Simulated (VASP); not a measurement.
# B3N (R-3c) in VASP: single point with PBE

Aim: the single point of B3N with PBE.

Everything below comes from runs of VASP 6.6.1. Logs are shortened: lines on timing, memory, paths and dates and some standing lists are left out, and cuts for length are marked.

### 1 The cell of the first run

The structure is trigonal, space group R-3c (No. 167). Conventional cell: a = 4.120 Å, b = 4.120 Å, c = 9.885 Å, α = 90.00°, β = 90.00°, γ = 120.00°. Within 2.3 Å of B (site symmetry 2) lie 2 N at 1.76 Å and 8 B at 1.84 to 2.26 Å. Within 2.3 Å of N (site symmetry -3) lie 6 B at 1.76 Å.

The cell was generated, and may not be a known phase.

### 2 Single point, PBE

INCAR

```
SYSTEM = B3N
ALGO = Normal
EDIFF = 1E-6
ENCUT = 600
GGA = PE
GGA_COMPAT = .FALSE.
ISIF = 2
ISMEAR = 0
LASPH = .TRUE.
LCHARG = .FALSE.
LREAL = .FALSE.
LWAVE = .FALSE.
NBANDS = 24
NELM = 120
PREC = Accurate
SIGMA = 0.2
```

KPOINTS

```
k-points
0
G
  4 4 4
  0 0 0
```

POSCAR

```
B3N
1.0
    2.0600567581      1.1893743226      3.2951464172
   -2.0600567581      1.1893743226      3.2951464172
    0.0000000000     -2.3787486490      3.2951464158
B N
6 2
Direct
    0.0075861065      0.4924138935      0.7500000000
    0.7500000000      0.0075861065      0.4924138935
    0.4924138935      0.7500000000      0.0075861065
    0.9924138935      0.5075861065      0.2500000000
    0.2500000000      0.9924138935      0.5075861065
    0.5075861065      0.2500000000      0.9924138935
    0.5000000000      0.5000000000      0.5000000000
    0.0000000000      0.0000000000      0.0000000000
```

Potentials or basis: VASP PAW PBE potentials, release 64 (B, N).

Launch:

```bash
$ cat potpaw_PBE.64/B/POTCAR potpaw_PBE.64/N/POTCAR > POTCAR
$ mpirun -np 1 vasp_std > vasp.out
```

OUTCAR:

```text
SYSTEM = B3N
   EDIFF = 1E-6
   ENCUT = 600
   GGA = PE
   ISIF = 2
   ISMEAR = 0
   LASPH = .TRUE.
   LREAL = .FALSE.
   NELM = 120
   PREC = Accurate

 ion  position               nearest neighbor table
   1  0.008  0.492  0.750-   7 1.76   8 1.76   2 1.84   3 1.84   4 2.03   4 2.03
   2  0.750  0.008  0.492-   7 1.76   8 1.76   1 1.84   3 1.84   5 2.03   5 2.03
   3  0.492  0.750  0.008-   8 1.76   7 1.76   1 1.84   2 1.84   6 2.03   6 2.03
   4  0.992  0.508  0.250-   7 1.76   8 1.76   6 1.84   5 1.84   1 2.03   1 2.03
   5  0.250  0.992  0.508-   7 1.76   8 1.76   4 1.84   6 1.84   2 2.03   2 2.03
   6  0.508  0.250  0.992-   8 1.76   7 1.76   4 1.84   5 1.84   3 2.03   3 2.03
   7  0.500  0.500  0.500-   2 1.76   5 1.76   4 1.76   1 1.76   3 1.76   6 1.76
   8  0.000  0.000  0.000-   3 1.76   6 1.76   4 1.76   1 1.76   5 1.76   2 1.76

  LATTYP: Found a trigonal (rhomboedric) cell.
 ALAT       =     4.0640417120
 COS(alpha) =     0.4861077663

  Lattice vectors:

 A1 = (   2.0600567581,   1.1893743226,   3.2951464172)
 A2 = (  -2.0600567581,   1.1893743226,   3.2951464172)
 A3 = (   0.0000000000,  -2.3787486490,   3.2951464158)

Analysis of symmetry for initial positions (statically):
=====================================================================
 Subroutine PRICEL returns:
 Original cell was already a primitive cell.

 Routine SETGRP: Setting up the symmetry group for a
 trigonal (rhombohedral) supercell.

 Subroutine GETGRP returns: Found 12 space group operations
 (whereof  6 operations were pure point group operations)
 out of a pool of 12 trial point group operations.

The static configuration has the point symmetry S_6 .
 The point group associated with its full space group is D_3d.

Analysis of symmetry for dynamics (positions and initial velocities):
=====================================================================
 Subroutine PRICEL returns:
 Original cell was already a primitive cell.

 Routine SETGRP: Setting up the symmetry group for a
 trigonal (rhombohedral) supercell.

 Subroutine GETGRP returns: Found 12 space group operations
 (whereof  6 operations were pure point group operations)
 out of a pool of 12 trial point group operations.

The dynamic configuration has the point symmetry S_6 .
 The point group associated with its full space group is D_3d.

 Subroutine INISYM returns: Found 12 space group operations
 (whereof  6 operations are pure point group operations),
 and found     1 'primitive' translations

----------------------------------------------------------------------------------------

                                     Primitive cell

  volume of cell :      48.4422

  direct lattice vectors                    reciprocal lattice vectors
     2.060056758  1.189374323  3.295146417     0.242711759  0.140129700  0.101158884
    -2.060056758  1.189374323  3.295146417    -0.242711759  0.140129700  0.101158884
     0.000000000 -2.378748649  3.295146416     0.000000000 -0.280259399  0.101158884

  length of vectors
     4.064041712  4.064041712  4.064041712     0.297957129  0.297957129  0.297957129

  position of ions in fractional coordinates (direct lattice)
     0.007586106  0.492413894  0.750000000
     0.750000000  0.007586106  0.492413894
     0.492413894  0.750000000  0.007586106
     0.992413894  0.507586106  0.250000000
     0.250000000  0.992413894  0.507586106
     0.507586106  0.250000000  0.992413894
     0.500000000  0.500000000  0.500000000
     0.000000000  0.000000000  0.000000000

  ion indices of the primitive-cell ions
   primitive index   ion index
                 1           1
                 2           2
                 3           3
                 4           4
                 5           5
                 6           6
                 7           7
                 8           8

----------------------------------------------------------------------------------------

 KPOINTS: k-points

Automatic generation of k-mesh.
 Grid dimensions read from file:
 generate k-points for:    4    4    4

 Generating k-lattice:

  Cartesian coordinates                     Fractional coordinates (reciprocal lattice)
     0.060677940  0.035032425  0.025289721     0.250000000  0.000000000  0.000000000
    -0.060677940  0.035032425  0.025289721     0.000000000  0.250000000  0.000000000
     0.000000000 -0.070064850  0.025289721     0.000000000  0.000000000  0.250000000

  Length of vectors
     0.074489282  0.074489282  0.074489282

  Shift w.r.t. Gamma in fractional coordinates (k-lattice)
     0.000000000  0.000000000  0.000000000

 Subroutine IBZKPT returns following result:
 ===========================================

 Found     13 irreducible k-points:

 Following reciprocal coordinates:
            Coordinates               Weight
  0.000000  0.000000  0.000000      1.000000
  0.250000  0.000000  0.000000      6.000000
  0.500000  0.000000  0.000000      3.000000
  0.250000  0.250000  0.000000      6.000000
  0.500000  0.250000  0.000000     12.000000
 -0.250000  0.250000  0.000000      6.000000
  0.500000  0.500000  0.000000      3.000000
  0.250000  0.250000  0.250000      2.000000
  0.500000  0.250000  0.250000      6.000000
 -0.250000  0.250000  0.250000      6.000000
  0.500000  0.500000  0.250000      6.000000
 -0.250000  0.500000  0.250000      6.000000
  0.500000  0.500000  0.500000      1.000000
   k-points           NKPTS =     13   k-points in BZ     NKDIM =     13   number of bands    NBANDS=     24
   number of dos      NEDOS =    301   number of ions     NIONS =      8
   total plane-waves  NPLWV =  32768
   dimension x,y,z NGX =    32 NGY =   32 NGZ =   32
   dimension x,y,z NGXF=    64 NGYF=   64 NGZF=   64
   ions per type =               6   2
   NGX,Y,Z   is equivalent  to a cutoff of  13.09, 13.09, 13.09 a.u.
   NGXF,Y,Z  is equivalent  to a cutoff of  26.18, 26.18, 26.18 a.u.
 SYSTEM =  B3N
   PREC   = accura    normal or accurate (medium, high low for compatibility)
   ISTART =      0    job   : 0-new  1-cont  2-samecut
   ICHARG =      2    charge: 1-file 2-atom 10-const
   ISPIN  =      1    spin polarized calculation?
   LNONCOLLINEAR =      F non collinear calculations
   LSORBIT =      F    spin-orbit coupling
   LASPH  =      T    aspherical Exc in radial PAW
   ENCUT  =  600.0 eV  44.10 Ry    6.64 a.u.   8.12  8.12  8.12*2*pi/ulx,y,z
   NELM   =    120;   NELMIN=  2; NELMDL= -5     # of ELM steps
   EDIFF  = 0.1E-05   stopping-criterion for ELM
   LREAL  =      F    real-space projection
   EDIFFG = 0.1E-04   stopping-criterion for IOM
   NSW    =      0    number of steps for IOM
   IBRION =     -1    ionic relax: 0-MD 1-quasi-New 2-CG
   NFREE  =      0    steps in history (QN), initial steepest desc. (CG)
   ISIF   =      2    stress and relaxation
   ISYM   =      2    0-nonsym 1-usesym 2-fastsym
   POTIM  = 0.5000    time-step for ionic-motion
   TEBEG  =    0.0;   TEEND  =   0.0 temperature during run
   PSTRESS=    0.0 pullay stress
   NELECT =      28.0000    total number of electrons
   NUPDOWN=      -1.0000    fix difference up-down
   EMIN   =  10.00;   EMAX   =-10.00  energy-range for DOS
   EFERMI =   0.00;   METHOD = LEGACY
   ISMEAR =     0;   SIGMA  =   0.20  broadening in eV -4-tet -1-fermi 0-gaus
   EFERMI_NEDOS =   21; number of points for ismear=-14 and -15
   IALGO  =     38    algorithm
   IMIX   =      4    mixing-type and parameters
     AMIX     =   0.40;   BMIX     =  1.00
     AMIX_MAG =   1.60;   BMIX_MAG =  1.00
  volume/ion in A,a.u.               =       6.06        40.86
  Fermi-wavevector in a.u.,A,eV,Ry     =   1.363702  2.577024 25.302540  1.859684
  Thomas-Fermi vector in A             =   2.490082
   LORBIT       =      0    0 simple, 1 ext, 2 COOP (PROOUT), +10 PAW based schemes
   GGA     = PE    functional components
   LHFCALC =     F    Hartree Fock is set to
   AEXX    =    0.0000 exact exchange contribution
   IVDW    =     0    specifies the selected vdW correction
   LEPSILON=     F    determine dielectric tensor
   LRPA    =     F    only Hartree local field effects (RPA)
 non-spin polarized calculation
 Gauss-broadening in eV      SIGMA  =   0.20
  energy-cutoff  :      600.00
  volume of cell :       48.44
 maximum number of plane-waves:      1640
   NGX = 17   NGY = 17   NGZ = 17

 number of electron      27.9999998 magnetization

 Free energy of the ion-electron system (eV)
  ---------------------------------------------------
  ext. energy  EPLUGINS =         0.00000000
  ---------------------------------------------------
  free energy    TOTEN  =       -48.51516692 eV

  energy without entropy =      -48.51228844  energy(sigma->0) =      -48.51372768

 E-fermi :   9.4212     XC(G=0): -12.9767

 val. band max:        9.1348060886   @ k =  -0.2500   0.2500   0.2500
 cond. band min:       9.7048905092   @ k =   0.5000   0.2500   0.2500
 fundamental gap:      0.5700844205
 Fermi energy:         9.4212499327

 k-point     1 :       0.0000    0.0000    0.0000
  band No.  band energies     occupation
      1     -11.5459      2.00000
      2      -7.1683      2.00000
      3      -1.0232      2.00000
      4      -1.0232      2.00000
      5       0.0014      2.00000
      6       0.4788      2.00000
[... 16 lines left out ...]
     23      19.4948      0.00000
     24      19.5961      0.00000

 k-point     2 :       0.2500    0.0000    0.0000
  band No.  band energies     occupation
      1     -11.0155      2.00000
      2      -7.8900      2.00000
      3      -2.0009      2.00000
      4      -1.6141      2.00000
      5      -0.7005      2.00000
      6      -0.1187      2.00000
[... 16 lines left out ...]
     23      18.7632      0.00000
     24      19.0566      0.00000
[... 268 lines left out ...]
     23      18.5930      0.00000
     24      18.5931      0.00000

 k-point    13 :       0.5000    0.5000    0.5000
  band No.  band energies     occupation
      1      -9.5288      2.00000
      2      -9.5288      2.00000
      3      -2.0966      2.00000
      4      -2.0966      2.00000
      5      -0.5147      2.00000
      6      -0.5147      2.00000
[... 16 lines left out ...]
     23      18.5698      0.00000
     24      18.5707      0.00000

------------------------ aborting loop because EDIFF is reached ----------------------------------------

  FORCE on cell =-STRESS in cart. coord.  units (eV):
  Direction    XX          YY          ZZ          XY          YZ          ZX
  --------------------------------------------------------------------------------------
  -------------------------------------------------------------------------------------
  Total       -0.1652431     -0.1652431     -0.2315440     -0.0000000      0.0000000     -0.0000000
  in kB       -5.4652522     -5.4652522     -7.6580891     -0.0000000      0.0000000     -0.0000000
  external PRESSURE =      -6.1961978 kB  Pullay stress =       0.0000000 kB

 VOLUME and BASIS-vectors are now :
 -----------------------------------------------------------------------------
  energy-cutoff  :      600.00
  volume of cell :       48.44
      direct lattice vectors                 reciprocal lattice vectors
     2.060056758  1.189374323  3.295146417     0.242711759  0.140129700  0.101158884
    -2.060056758  1.189374323  3.295146417    -0.242711759  0.140129700  0.101158884
     0.000000000 -2.378748649  3.295146416     0.000000000 -0.280259399  0.101158884

 POSITION                                       TOTAL-FORCE (eV/Angst)
 -----------------------------------------------------------------------------------
     -0.99877     -1.18937      4.11893         0.008349     -0.000000     -0.000000
      1.52941     -0.27028      4.11893        -0.004174      0.007230      0.000000
     -0.53064      1.45965      4.11893        -0.004174     -0.007230     -0.000000
      0.99877      1.18937      5.76651        -0.008349     -0.000000      0.000000
     -1.52941      0.27028      5.76651         0.004174     -0.007230     -0.000000
      0.53064     -1.45965      5.76651         0.004174      0.007230      0.000000
      0.00000     -0.00000      4.94272        -0.000000      0.000000     -0.000000
      0.00000      0.00000      0.00000        -0.000000     -0.000000     -0.000000
 -----------------------------------------------------------------------------------
    total drift:                                0.000000     -0.000000      0.000000

  FREE ENERGIE OF THE ION-ELECTRON SYSTEM (eV)
  ---------------------------------------------------
  free  energy   TOTEN  =       -48.5151669238 eV

  energy  without entropy=      -48.5122884409  energy(sigma->0) =      -48.51372768
```

Run time: 14 s. Hardware: 1 thread of Intel Xeon (Emerald Rapids), shared host; peak memory 0.17 GiB.

Results:

```
Free energy            : -48.5152 eV
Pressure               : -0.6 GPa
Largest force          : 0.008 eV/Å
Band gap on the k mesh : zero (bands 14 and 15 overlap by 3.19 eV)
```

Forces in eV/Å, atoms in the order of the input:
```
B    0.008  0.000  0.000
B   -0.004  0.007  0.000
B   -0.004 -0.007  0.000
B   -0.008  0.000  0.000
B    0.004 -0.007  0.000
B    0.004  0.007  0.000
N    0.000  0.000  0.000
N    0.000  0.000  0.000
```

Stress tensor (GPa, compression positive):
```
-0.55  0.00  0.00
 0.00 -0.55  0.00
 0.00  0.00 -0.77
```

Levels at points of the mesh, in eV from the Fermi level:
```
           k point  band 11  band 12  band 13  band 14  band 15  band 16  band 17  band 18
(0.00, 0.00, 0.00)    -6.34    -6.34    -5.78    -2.44    -2.44     5.25     5.37     5.37
(0.50, 0.00, 0.00)    -2.86    -2.86    -1.31    -1.31     1.56     1.56     3.90     3.90
(0.50, 0.50, 0.00)    -3.89    -1.42    -0.48     0.75     0.76     1.62     1.77     3.12
(0.50, 0.50, 0.50)    -1.92    -1.92    -1.92    -1.92     1.29     1.29     4.82     4.82
```

Caveat: the k points lie up to 0.47 Å⁻¹ apart, too coarse for converged energies and pressures of a metal.

The gap in the log of VASP goes by the Fermi energy; the results here count the filled bands.